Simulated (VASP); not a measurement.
Here is a VASP 6.6.1 calculation.

File INCAR:

```
  PREC = Accurate
  ENCUT = 600
  EDIFF = 1E-7
  ISMEAR = 0
  SIGMA = 0.05
  LREAL = False
  LASPH = True
  NELM = 100
  ALGO = Normal
  ISIF = 4
  LWAVE = False
  LCHARG = False
  GGA = PS
  IBRION = 2
  NSW = 60
  EDIFFG = -0.01
```

KPOINTS

```
regular mesh
0
Gamma
  8 8 8
```

The input POSCAR:

```
AcAs
1.0
    4.3399972451      0.0000000000      0.0000000000
   -2.1699986226      3.7585478666      0.0000000000
    0.0000000000      0.0000000000      3.9760847135
Ac As
1 1
Direct
    0.0000000000      0.0000000000      0.0000000000
    0.6666666667      0.3333333333      0.5000000000
```

Potentials or basis: VASP PAW PBE potentials, release 64 (Ac, As).

Run with:

```console
$ cat potpaw_PBE.64/Ac/POTCAR potpaw_PBE.64/As/POTCAR > POTCAR
$ mpirun -np 1 vasp_std > vasp.out
```

Problem. Estimate the band gap on the k mesh.

Solution. 0.08 eV (least direct gap 0.19 eV).

Final structure:
```
Ac As
1.0
     4.34109    0.00000    0.00000
    -2.17055    3.75950    0.00000
     0.00000    0.00000    3.97408
Ac As
1 1
Direct
  0.00000 0.00000 0.00000
  0.66667 0.33333 0.50000
```

Caveat: spin-orbit coupling is left out, which moves the levels of the heavy elements. A k mesh can miss the band edges.

The PBEsol cell relaxation behind this (2 atoms in its input) took 24 s of wall time on one MPI rank of Intel Xeon 6975P-C (Granite Rapids). The host was shared with other jobs.
